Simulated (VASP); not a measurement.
A run of VASP 6.6.1 is set up as follows.

File INCAR:

```
PREC = Accurate
ENCUT = 520
EDIFF = 1E-7
ISMEAR = 0
SIGMA = 0.05
LREAL = Auto
LASPH = T
NELM = 150
ALGO = Fast
ISIF = 2
LWAVE = F
LCHARG = F
ISPIN = 2
MAGMOM = 0 0 0 0 0 0 0 0 0 0 0 0 0 0 0 0 2
LORBIT = 11
LDIPOL = T
IDIPOL = 3
DIPOL = 0.5 0.5 0.310
GGA = PE
IVDW = 12
NBANDS = 52
KPAR = 4
```

Contents of KPOINTS:

```
Automatic mesh
0
Gamma
  6 6 1
```

POSCAR

```
SiC16
1.0
    4.9298676323      0.0000000000      0.0000000000
    0.0000000000      4.4224271195      0.0000000000
    0.0000000000      0.0000000000     22.6937497910
C Si
16 1
Direct
    0.2500000000      0.4155274488      0.1762599851
    0.7500000000      0.4155274488      0.1762599851
    0.0000000000      0.5195584910      0.2001803947
    0.5000000000      0.5195584910      0.2001803947
    0.0000000000      0.7272227621      0.2480852155
    0.5000000000      0.7272227621      0.2480852155
    0.2500000000      0.8312538043      0.2720056251
    0.7500000000      0.8312538043      0.2720056251
    0.2500000000      0.0442051686      0.3198734326
    0.7500000000      0.0442051686      0.3198734326
    0.0000000000      0.1500808487      0.3425973485
    0.5000000000      0.1500808487      0.3425973485
    0.0000000000      0.3779776253      0.3900566375
    0.5000000000      0.3779776253      0.3900566375
    0.2500000000      0.4764186278      0.4095290499
    0.7500000000      0.4764186278      0.4095290499
    0.3333333333      1.1430852945      0.5461305384
```

Potentials or basis: VASP PAW PBE potentials, release 64 (C, Si).

The run is started by

```bash
$ cat potpaw_PBE.64/C/POTCAR potpaw_PBE.64/Si/POTCAR > POTCAR
$ mpirun -np 4 vasp_std > vasp.out
```

**Question.** What does it give for the site moments?

**Answer.** C +0.33, -0.57, +0.02, -0.02, -0.01, +0.03, +0.01, +0.00, -0.00, +0.10, -0.43 (each value once); Si +0.30 μB.

**Question.** Estimate the largest force.

**Answer.** 3.406 eV/Å.

**Question.** Estimate the band gap on the k mesh.

**Answer.** Zero (filled and empty bands overlap).

**Question.** What does it give for the net moment?

**Answer.** -0.01 μB per cell.

Forces in eV/Å, atoms in the order of the input:
```
C   -0.001  1.324  2.011
C    0.000  1.693  1.989
C    0.203 -2.056 -2.708
C   -0.202 -2.056 -2.706
C   -0.046  0.697  0.980
C    0.045  0.696  0.981
C   -0.002 -0.163 -0.260
C    0.003 -0.175 -0.253
C   -0.005 -0.076 -0.062
C    0.002 -0.138 -0.162
C   -0.235  0.305  0.098
C    0.245  0.335  0.086
C    0.132 -0.609 -0.668
C   -0.149 -0.659 -0.761
C    0.075  0.629  2.061
C   -0.005 -0.066  0.205
Si  -0.061  0.320 -0.832
```

Timing: the PBE+D3(BJ) single point behind this (17 atoms in its input) took 73 min on 4 MPI ranks of virtual AMD Turin. The host was shared with other jobs.
